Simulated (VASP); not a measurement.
Wanted: the native input for a VASP 6.6.1 run.

* Task: single point
* Functional: r2SCAN
* Dispersion: rVV10
* Potentials or basis: VASP PAW PBE potentials, release 64 (Si, Ni)
* Cutoff: 580 eV
* k mesh: 12 × 12 × 1
* Occupations: methfessel-paxton, width 0.1 eV
* Spin: no spin polarisation
* Dipole correction: yes
* Further INCAR settings: ALGO = Normal; EDIFF = 1e-06; NBANDS = 27

Si2Ni, a slab with vacuum:

```xyz
6
Lattice="3.9201 0.0000 0.0000 -1.9601 3.3949 0.0000 0.0000 0.0000 28.7140" Properties=species:S:1:pos:R:3 pbc="T T T"
Si    1.9601    1.1316   18.0035
Si    3.9201    0.0000   19.4583
Si    0.0000    2.2633   21.1200
Si    1.9601    1.1316   22.4618
Ni    0.0000    2.2633   18.8049
Ni    3.9201    0.0000   21.7879
```

The input as run:

POSCAR

```
Si2Ni
1.0
    3.9201254429      0.0000000000      0.0000000000
   -1.9600627214      3.3949282196      0.0000000000
    0.0000000000      0.0000000000     28.7139599759
Si Ni
4 2
Direct
    0.6666666667      0.3333333333      0.6269932211
    1.0000000000      0.0000000000      0.6776581935
    0.3333333333      0.6666666667      0.7355305906
    0.6666666667      0.3333333333      0.7822602039
    0.3333333333      0.6666666667      0.6549060819
    1.0000000000      0.0000000000      0.7587911972
```

INCAR.step1

```
SYSTEM = Si2Ni
ALGO = Normal
DIPOL = 0.5 0.5 0.706
EDIFF = 1E-5
ENCUT = 580
GGA = PE
GGA_COMPAT = .FALSE.
IDIPOL = 3
ISMEAR = 1
LASPH = .TRUE.
LCHARG = .FALSE.
LDIPOL = .TRUE.
LREAL = .FALSE.
LWAVE = .TRUE.
NBANDS = 27
NELM = 120
NELMDL = -8
PREC = Accurate
SIGMA = 0.1
```

INCAR.step2

```
SYSTEM = Si2Ni
ALGO = Normal
BPARAM = 11.95
CPARAM = 0.0093
DIPOL = 0.5 0.5 0.706
EDIFF = 1E-6
ENCUT = 580
GGA_COMPAT = .FALSE.
IDIPOL = 3
ISIF = 2
ISMEAR = 1
ISTART = 1
IVDW_NL = 2
LASPH = .TRUE.
LCHARG = .FALSE.
LDIPOL = .TRUE.
LMIXTAU = .TRUE.
LREAL = .FALSE.
LUSE_VDW = .TRUE.
LWAVE = .FALSE.
METAGGA = R2SCAN
NBANDS = 27
NELM = 120
PREC = Accurate
SIGMA = 0.1
```

KPOINTS

```
k-points
0
G
  12 12 1
  0 0 0
```

Potentials or basis: VASP PAW PBE potentials, release 64 (Si, Ni).

Run with:

```console
$ cat potpaw_PBE.64/Si/POTCAR potpaw_PBE.64/Ni/POTCAR > POTCAR
$ cp INCAR.step1 INCAR
$ mpirun -np 1 vasp_std > vasp.out
$ cp INCAR.step2 INCAR
$ mpirun -np 1 vasp_std > vasp.out
```

It gave:

- Largest force: 0.737 eV/Å
- Band gap on the k mesh: zero (bands 18 and 19 overlap by 1.96 eV)

Caveat: the PAW data sets were made with another functional, which shifts forces and pressure a little.

Run time: 58 min on 1 thread of Oxide Virtual Turin-like Processor (shared host), peak memory 1.5 GiB.
